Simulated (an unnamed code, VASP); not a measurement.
Two plane-wave programs on CrTe16Mo7

```
Te Cr Mo
1.0
     7.03640    0.00000    0.00000
    -3.51820    6.09370    0.00000
     0.00000    0.00000   13.97360
Te Cr Mo
16 1 7
Direct
  0.16667 0.33333 0.62171
  0.16672 0.83336 0.62131
  0.66664 0.33328 0.62131
  0.66664 0.83336 0.62131
  0.33227 0.16773 0.12127
  0.33227 0.66455 0.12127
  0.83545 0.16773 0.12127
  0.83333 0.66667 0.12185
  0.16667 0.33333 0.87829
  0.16672 0.83336 0.87869
  0.66664 0.33328 0.87869
  0.66664 0.83336 0.87869
  0.33227 0.16773 0.37873
  0.33227 0.66455 0.37873
  0.83545 0.16773 0.37873
  0.83333 0.66667 0.37815
  0.16667 0.33333 0.25000
  0.16727 0.83363 0.25000
  0.66637 0.33273 0.25000
  0.66637 0.83363 0.25000
  0.33353 0.16647 0.75000
  0.33353 0.66706 0.75000
  0.83294 0.16647 0.75000
  0.83333 0.66667 0.75000
```

Alike in both runs: task single point; functional PBEsol; k mesh 3 × 3 × 2; occupations gaussian, width 0.05 eV; no spin polarisation; Hubbard terms Cr d U = 3.0 eV.

|  | VASP | unnamed code |
| --- | --- | --- |
| version | VASP 6.6.1 | unnamed code |
| potentials or method | VASP PAW PBE potentials, release 64 (Te, Cr_pv, Mo_sv) | scalar-relativistic, plane waves, PAW |
| plane-wave cutoff (eV) | 520 | 420 |
| valence electrons in the cell | 206 | 368 |

|  | VASP | unnamed code | unnamed code less VASP |
| --- | --- | --- | --- |
| gap on the k mesh at the Fermi level (eV) | 0.71 | 0.70 | -0.011 |
| least direct gap on the mesh (eV) | 0.77 | 0.74 | -0.027 |
| pressure (GPa) | -1.5 | -1.7 | -0.23 |
| traceless stress, the component that is largest in VASP (GPa) | 0.30 | 0.23 | -0.070 |
| rms of the force components (eV/Å) | 0.159 | 0.176 | +0.0165 |

VASP's potentials were made for PBE, not for PBEsol. The programs project onto different local orbitals, so the same U acts differently, and such runs can settle in different states. Atom by atom the forces differ by 0.021 eV/Å (rms over components). VASP's potentials hold 206 valence electrons a cell and the unnamed code's 368, so a difference there can come from the potentials and not from the codes.

Spin-orbit coupling is off throughout.

How long it took:

- unnamed code: 41 s of wall time on 8 threads of an AMD EPYC 7R43 (Zen 3), started by `dft run input.yaml --threads 8 --pin off --max-ram 16384MiB --backend cpu --events-out ev --progress --plain --runs-dir out`.

Each time is that of a single run on a host shared with other jobs, which can slow it. A run may also have computed things that aren't shown. The unnamed code was a development build. These times show the scale of the cost.
